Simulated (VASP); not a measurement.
Input of a VASP 6.6.1 run:

The input INCAR:

```
PREC = Accurate
ENCUT = 600
EDIFF = 1E-7
ISMEAR = 0
SIGMA = 0.15
LREAL = False
LASPH = True
NELM = 120
ALGO = Normal
ISIF = 3
LWAVE = False
LCHARG = False
GGA = PE
IBRION = 2
NSW = 36
EDIFFG = -0.08
GGA_COMPAT = False
NELMIN = 4
```

KPOINTS

```
regular mesh
0
Gamma
  4 4 2
```

The input POSCAR:

```
Mg5SiN2
1.0
    3.9039341600      0.0000000000      0.0000000000
   -1.9519670800      3.3809061600      0.0000000000
    0.0000000000      0.0000000000      9.8471919100
Mg Si N
5 1 2
Direct
    0.3333333300      0.6666666700      0.6874733400
    0.3333333300      0.6666666700      0.3125266600
    0.6666666700      0.3333333300      0.3125266600
    0.6666666700      0.3333333300      0.6874733400
    0.0000000000      0.0000000000      0.0000000000
    0.0000000000      0.0000000000      0.5000000000
    0.3333333300      0.6666666700      0.0000000000
    0.6666666700      0.3333333300      0.0000000000
```

Potentials or basis: VASP PAW PBE potentials, release 64 (Mg, Si, N).

The run is started by

```console
$ cat potpaw_PBE.64/Mg/POTCAR potpaw_PBE.64/Si/POTCAR potpaw_PBE.64/N/POTCAR > POTCAR
$ mpirun -np 1 vasp_std > vasp.out
```

(1) Predict the band gap on the k mesh.

(2) Predict the relaxed volume.

Answers

(1) zero (bands 12 and 13 overlap by 0.78 eV).

(2) 16.52 Å³/atom.

Caveat: the k points lie up to 0.47 Å⁻¹ apart in the final cell, too coarse for converged energies and pressures of a metal; a cell axis changed by over 15 % at a fixed basis, so the end point is rough.

Timing: the PBE cell relaxation behind this (8 atoms in its input) needed 7.1 min of wall time on one MPI rank of Intel Xeon (Emerald Rapids). The host was shared, so the time is rough.
